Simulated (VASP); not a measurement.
SiC: single point with r2SCAN

Crystal: SiC.

```
Si C
1.0
     3.09396    0.00000    0.00000
    -1.54698    2.67945    0.00000
     0.00000    0.00000   10.12878
Si C
4 4
Cartesian
  1.5574 0.8882 9.4966
  -0.0095 1.7929 4.4322
  -1.5368 2.6722 6.9644
  3.0826 0.0052 1.9000
  1.5648 0.8819 7.5979
  -0.0187 1.7960 2.5335
  -1.5430 2.6785 0.0072
  3.0912 0.0029 5.0715
```

```json
{
  "Program": "VASP 6.6.1",
  "Task": "single point",
  "Functional": "r2SCAN",
  "Potentials or basis": "VASP PAW PBE potentials, release 64 (Si, C)",
  "Cutoff": "660 eV",
  "k mesh": "2 × 2 × 1, shifted",
  "Occupations": "fermi-dirac, width 0.01 eV",
  "Spin": "no spin polarisation",
  "Dipole correction": "no",
  "Further INCAR settings": "ALGO = Normal; EDIFF = 1e-06; NBANDS = 26"
}
```

```json
{"Pressure": "-5.0 GPa", "Largest force": "0.178 eV/Å", "Band gap on the k mesh": "4.65 eV (least direct gap 5.68 eV)"}
```

Forces in eV/Å, atoms in the order of the input:
```
Si  -0.095  0.054 -0.014
Si   0.094 -0.056 -0.014
Si   0.079 -0.033 -0.025
Si  -0.068  0.052 -0.025
C   -0.154  0.089  0.014
C    0.154 -0.089  0.014
C    0.061 -0.047  0.025
C   -0.072  0.030  0.025
```

Stress tensor (GPa, compression positive):
```
-6.71 -0.55  0.00
-0.55 -7.34 -0.01
 0.00 -0.01 -1.04
```

Levels at points of the mesh, in eV from the valence-band top:
| k point | band 13 | band 14 | band 15 | band 16 | band 17 | band 18 | band 19 | band 20 |
| --- | --- | --- | --- | --- | --- | --- | --- | --- |
| (0.12, 0.12, 0.25) | -1.17 | -0.91 | -0.34 | 0.00 | 6.28 | 6.64 | 6.74 | 7.20 |

Run time: 3.4 min on 1 thread of Intel Xeon 8481C, with other jobs on the host, peak memory 0.28 GiB.

Caveat: the k points lie up to 0.59 Å⁻¹ apart; the PAW data sets were made with another functional, which shifts forces and pressure a little; a shifted mesh leaves out Γ, where band edges can lie. A k mesh can miss the band edges.
